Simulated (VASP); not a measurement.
Runs of VASP 6.6.1 on CdS (zincblende type). The structure is that of space group F-43m (No. 216), or close to it. The cells are those of the table. 

| cell | gap on the mesh (eV) | pressure (GPa) |
| --- | --- | --- |
| a = 4.071 Å, angles 60.0°, 2 atoms | 0.98 | (b) |
| a = 3.901 Å, angles 60.0°, 2 atoms | (a) | 12.6 |
| a = 3.335 Å, angles 60.0°, 2 atoms | 1.72 | (c) |
| a = 3.648 Å, angles 60.0°, 2 atoms | 1.55 | 49.5 |

Alike in all rows: task single point; level LDA; potentials or basis VASP PAW LDA potentials, release 64 (Cd, S); no spin polarisation; k mesh 11 × 11 × 11; cutoff (eV) 500; smearing fermi-dirac 0.08 eV.

Question: Fill in the values left out.

Answer: (a) 1.24; (b) 0.5; (c) 164.7.

Caveats: the cell stands under pressure (at least some runs); an odd mesh through Γ misses points on the zone boundary, where band edges can lie (at least some runs).

A k mesh can miss the band edges, and the runs leave out spin-orbit coupling on Cd.

Timing: 4 timed runs behind this (LDA single point; inputs of 2 atoms) took 5.2 to 52 s of wall time each, on one MPI rank of Intel Xeon 8481C. Launch command: `mpirun -np 1 vasp_std > vasp.out`. The hosts were shared with other jobs, which can slow a run.
